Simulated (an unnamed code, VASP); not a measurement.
AlNi3 in VASP and in the unnamed code

INCAR

```
PREC = Accurate
ENCUT = 520
EDIFF = 1E-7
ISMEAR = 0
SIGMA = 0.15
LREAL = F
LASPH = T
NELM = 60
ALGO = Fast
ISIF = 2
LWAVE = F
LCHARG = F
GGA = PS
NBANDS = 24
```

KPOINTS

```
Automatic mesh
0
Gamma
  14 14 14
```

POSCAR

```
AlNi3
1.0
   -0.1312515858      2.6732694779      2.6732694779
    2.6732694779     -0.1312515858      2.6732694779
    2.6732694779      2.6732694779     -0.1312515858
Al Ni
1 3
Direct
    0.5000000000      0.5000000000      0.5000000000
    0.2500000000      0.2500000000      0.2500000000
    0.0000000000      0.0000000000      0.0000000000
    0.7500000000      0.7500000000      0.7500000000
```

Input for the unnamed code:

```yaml
crystal:
  lattice:
    - [-0.1312515858, 2.6732694779, 2.6732694779]
    - [2.6732694779, -0.1312515858, 2.6732694779]
    - [2.6732694779, 2.6732694779, -0.1312515858]
  atoms:
    - { symbol: Al, position: [0.5, 0.5, 0.5] }
    - { symbol: Ni, position: [0.25, 0.25, 0.25] }
    - { symbol: Ni, position: [0.0, 0.0, 0.0] }
    - { symbol: Ni, position: [0.75, 0.75, 0.75] }
basis:
  ecutwfc: 520.0
kpoints:
  mp_grid: { grid: [14, 14, 14] }
hamiltonian:
  xc: pbesol
  pseudopotentials: { kind: paw, paw: { folder: soft_1 } }
scf:
  occupations: { method: gaussian, width: 0.15 }
output:
  forces: true
  stress: true
  eigenvalues: true
  write_density: true
  write_potential: true
  elf: true
  volumetric_format: npy
```

Alike in both runs: task single point; functional PBEsol; k mesh 14 × 14 × 14; occupations gaussian, width 0.15 eV; no spin polarisation.

|  | VASP | unnamed code |
| --- | --- | --- |
| version | VASP 6.6.1 | unnamed code |
| potentials or method | VASP PAW PBE potentials, release 64 (Al, Ni) | scalar-relativistic, plane waves, PAW |
| plane-wave cutoff (eV) | 520 | 520 |
| valence electrons in the cell | 33 | 57 |

VASP gave:

| Item | Value |
| --- | --- |
| gap on the k mesh at the Fermi level (eV) | none |
| pressure (GPa) | 17.1 |
| traceless stress, the component that is largest in VASP (GPa) | 10.43 |
| rms of the force components (eV/Å) | 0.056 |

Q: Which values does the unnamed code return?

A: gap on the k mesh at the Fermi level (eV): none; pressure (GPa): 17.0; traceless stress, the component that is largest in VASP (GPa): 10.50; rms of the force components (eV/Å): 0.061.

VASP's potentials were made for PBE, not for PBEsol, and the unnamed code warns of the same on its side. Atom by atom the forces differ by 0.006 eV/Å (rms over components). A gap of «none» marks a metal or a gap that the smearing closes. The functional is the same, so the differences come from potentials, cutoffs and numerics. VASP's potentials hold 33 valence electrons a cell and the unnamed code's 57, so a difference there can come from the potentials and not from the codes.

Cost of the runs:

|  | VASP | unnamed code |
| --- | --- | --- |
| wall time | not given | 9.2 s |
| run on | 1 core | 4 threads |
| processor | Intel Xeon Platinum 8488C (Sapphire Rapids) | AMD EPYC 7R43 (Zen 3) |
| launch command | `mpirun -np 1 vasp_std > vasp.out` | `dft run input.yaml --threads 4 --pin off --max-ram 8192MiB --backend cpu --events-out ev --progress --plain --runs-dir out` |

Each time is that of a single run on a host shared with other jobs, which can slow it. A time includes anything else that the run computed. The unnamed code was a development build. These times show the scale of the cost.
